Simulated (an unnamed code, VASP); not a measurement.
**Two plane-wave programs on Co**

```xyz
2
Lattice="2.4386 0.0000 0.0000 -1.2193 2.1119 0.0000 0.0000 0.0000 3.9668" Properties=species:S:1:pos:R:3 pbc="T T T"
Co    1.2193    0.7040    2.9751
Co    0.0000    1.4079    0.9917
```

Alike in both runs: task single point; functional RPBE; dispersion D4; k mesh 12 × 12 × 7; occupations fermi-dirac, width 0.05 eV; collinear spin.

|  | VASP | unnamed code |
| --- | --- | --- |
| version | VASP 6.6.1 | unnamed code |
| potentials or method | VASP PAW PBE potentials, release 64 (Co_sv) | unnamed-code PAW |
| plane-wave cutoff (eV) | 690 | 420 |
| valence electrons in the cell | 34 | 34 |

```csv
,VASP,unnamed code,unnamed code less VASP
gap on the k mesh at the Fermi level (eV),none,none,-
pressure (GPa),5.9,8.0,+2.12
"traceless stress, the component that is largest in VASP (GPa)",-1.90,-1.91,-0.016
net moment per atom (μB),1.57,1.57,0.000
size of the moment on the site where the two differ most (μB),1.65,1.65,+0.002
```

VASP's potentials were made for PBE, not for RPBE. Site moments also hang on the region over which each program counts them. A gap of «none» marks a metal or a gap that the smearing closes.

Cost of the runs:

- unnamed code: 3.5 s of wall time on 2 threads of an Arm Neoverse V1, started by `dft run input.yaml --threads 2 --pin off --max-ram 5120MiB --backend cpu --events-out ev --progress --plain --runs-dir out`.

Each run was timed once on a shared host, so it is rough. A run may also have computed things that aren't shown. The unnamed code was a development build.
